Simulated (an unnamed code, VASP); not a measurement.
**TiSi16: VASP beside the unnamed code**

```
Si Ti
1.0
     0.00000    5.43000    5.43000
     5.43000    0.00000    5.43000
     5.43000    5.43000    0.00000
Si Ti
16 1
Direct
  0.99757 0.99684 0.00282
  0.12102 0.12093 0.13720
  0.99991 0.00007 0.50006
  0.12108 0.12092 0.62090
  0.99758 0.50292 0.00292
  0.13034 0.62331 0.12328
  0.99757 0.50283 0.49681
  0.12102 0.63721 0.62092
  0.50311 0.99697 0.00320
  0.62396 0.12956 0.12333
  0.50308 0.99692 0.49688
  0.63713 0.12095 0.62096
  0.50066 0.49988 0.99984
  0.62395 0.62339 0.12337
  0.50312 0.50321 0.49695
  0.62395 0.62336 0.62953
  0.25028 0.24997 0.74995
```

Alike in both runs: functional PBEsol; k mesh 2 × 2 × 2; occupations gaussian, width 0.05 eV; no spin polarisation.

The unnamed code relaxed the structure, and its values are those at the end. VASP's run is a single point on that final structure, the one shown.

|  | VASP | unnamed code |
| --- | --- | --- |
| version | VASP 6.6.1 | unnamed code |
| potentials or method | VASP PAW PBE potentials, release 64 (Si, Ti_sv) | scalar-relativistic, plane waves, PAW |
| plane-wave cutoff (eV) | 520 | 420 |
| valence electrons in the cell | 76 | 76 |

|  | VASP | unnamed code | unnamed code less VASP |
| --- | --- | --- | --- |
| rms of the force components (eV/Å) | 0.011 | 0.012 | +0.0015 |

VASP's potentials were made for PBE, not for PBEsol, and the unnamed code warns of the same on its side. The functional is the same, so the differences come from potentials, cutoffs and numerics.

The k mesh is coarse, so the values compare programs but aren't converged.

Run times:

- unnamed code: 38 s of wall time on 1 thread of an Arm Neoverse V1, started by `dft run input.yaml --threads 1 --pin off --max-ram 3072MiB --backend cpu --events-out ev --progress --plain --runs-dir out`.

Each run was timed once on a shared host, so it is rough. The unnamed code's time covers its whole relaxation, of 4 steps. The unnamed code was a development build.
